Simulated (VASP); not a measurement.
Wanted: the native input for a VASP 6.6.1 run.

| Item | Value |
| --- | --- |
| Task | single point |
| Functional | PBE |
| Potentials or basis | VASP PAW PBE potentials, release 64 (Sr_sv, Ti_sv, O) |
| Cutoff | 520 eV |
| k mesh | 8 × 8 × 8 |
| Occupations | gaussian, width 0.05 eV |
| Spin | no spin polarisation |
| Dipole correction | no |
| Further INCAR settings | ALGO = Normal; EDIFF = 1e-06; NBANDS = 28 |

The structure of SrTiO3 lies in POSCAR:

```
SrTiO3
1.0
    3.9364094381      0.0000000000      0.0000000000
    0.0000000000      3.9364094381      0.0000000000
    0.0000000000      0.0000000000      3.9364094381
Sr Ti O
1 1 3
Direct
   -0.0332375271      0.0000000000      0.0000000000
    0.5568055641      0.5000000000      0.5000000000
   -0.0042637416      0.5000000000      0.5000000000
    0.5081685038      0.0000000000      0.5000000000
    0.5081685038      0.5000000000      0.0000000000
```

This cell differs from its parent crystal: atoms displaced along several vibrational modes.

The input as run:

INCAR

```
SYSTEM = SrTiO3
ALGO = Normal
EDIFF = 1E-6
ENCUT = 520
GGA = PE
ISIF = 2
ISMEAR = 0
LASPH = .TRUE.
LCHARG = .TRUE.
LELF = .TRUE.
LREAL = .FALSE.
LVHAR = .TRUE.
LWAVE = .FALSE.
NBANDS = 28
NELM = 60
PREC = Accurate
SIGMA = 0.05
```

KPOINTS

```
k-points
0
G
  8 8 8
  0 0 0
```

Potentials or basis: VASP PAW PBE potentials, release 64 (Sr_sv, Ti_sv, O).

Command:

```bash
$ cat potpaw_PBE.64/Sr_sv/POTCAR potpaw_PBE.64/Ti_sv/POTCAR potpaw_PBE.64/O/POTCAR > POTCAR
$ mpirun -np 1 vasp_std > vasp.out
```

It gave:

```yaml
Pressure: 6.0 GPa
Largest_force: 2.818 eV/Å
Band_gap_on_the_k_mesh: 1.88 eV (least direct gap 2.50 eV)
```

Caveat: the cell differs from its parent crystal (atoms displaced along several vibrational modes); the stress differs along the axes, from 3 to 12 GPa; forces of over 1 eV/Å act on the atoms, so gaps and moduli don't describe the material at rest.

Run time: 2.2 min on 1 thread of Intel(R) Xeon(R) Platinum 8488C (Sapphire Rapids), on a shared host, peak memory 0.26 GiB.
